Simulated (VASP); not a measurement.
ZnS, 4 atoms in the cell. It takes space group P6_3mc (No. 186, hexagonal). The conventional cell has a = 3.817 Å, b = 3.817 Å, c = 6.184 Å, α = 90.00°, β = 90.00°, γ = 120.00°. Zn (site symmetry 3m) has 4 S at 2.33 Å within 3.1 Å. Within 3.1 Å of S (site symmetry 3m) lie 4 Zn at 2.33 Å. 

| Quantity | Value |
| --- | --- |
| Program | VASP 6.6.1 |
| Task | single point |
| Functional | r2SCAN |
| Potentials or basis | VASP PAW PBE potentials, release 64 (Zn, S) |
| Cutoff | 550 eV |
| k mesh | 6 × 6 × 4 |
| Occupations | gaussian, width 0.01 eV |
| Spin | no spin polarisation |
| Dipole correction | no |
| Further INCAR settings | ALGO = Normal; EDIFF = 1e-06; NBANDS = 26 |

Potentials or basis: VASP PAW PBE potentials, release 64 (Zn, S).

Launch:

```bash
$ cat potpaw_PBE.64/Zn/POTCAR potpaw_PBE.64/S/POTCAR > POTCAR
$ cp INCAR.step1 INCAR
$ mpirun -np 1 vasp_std > vasp.out
$ cp INCAR.step2 INCAR
$ mpirun -np 1 vasp_std > vasp.out
```

Hardware: 1 thread of Intel Xeon 8481C, with other jobs on the host.

Estimate the wall time of this run.

Wall time 2.8 min on 1 thread of Intel Xeon 8481C, on a shared host, peak memory 0.22 GiB. Counts: k points 21.
